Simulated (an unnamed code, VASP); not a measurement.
## Two plane-wave programs on BaZrO3

```
CELL_PARAMETERS angstrom
-2.97697 2.97697 4.21394
2.97697 -2.97697 4.21394
2.97697 2.97697 -4.21394
ATOMIC_POSITIONS crystal
Ba 0.75000 0.25000 0.50000
Ba 0.25000 0.75000 0.50000
Zr 0.00000 0.00000 0.00000
Zr 0.50000 0.50000 0.00000
O 0.75000 0.75000 0.00000
O 0.25000 0.25000 0.00000
O 0.23937 0.73937 0.97873
O 0.76063 0.26063 0.02127
O 0.73937 0.76063 0.50000
O 0.26063 0.23937 0.50000
```

Alike in both runs: task single point; functional PBE; k mesh 4 × 4 × 4; occupations gaussian, width 0.1 eV; no spin polarisation.

```csv
,VASP,unnamed code
version,VASP 6.6.1,unnamed code
potentials or method,"VASP PAW PBE potentials, release 64 (Ba_sv, Zr_sv, O_h)","scalar-relativistic, plane waves, PAW"
plane-wave cutoff (eV),1340,420
valence electrons in the cell,80,80
```

```tsv
	VASP	unnamed code	unnamed code less VASP
gap on the k mesh at the Fermi level (eV)	3.18	3.22	+0.043
least direct gap on the mesh (eV)	3.18	3.22	+0.043
pressure (GPa)	2.4	1.6	-0.72
rms of the force components (eV/Å)	0.000	0.005	+0.0049
```

Atom by atom the forces differ by 0.005 eV/Å (rms over components).

Neither program's run includes spin-orbit coupling.

Time and hardware:

- unnamed code: 7.2 s of wall time on 1 thread of an Arm Neoverse V1, started by `dft run input.yaml --threads 1 --pin off --max-ram 2560MiB --backend cpu --events-out ev --progress --plain --runs-dir out`.

Each run was timed once on a shared host, so it is rough. A run may also have computed things that aren't shown. The unnamed code was a development build. These times show the scale of the cost.
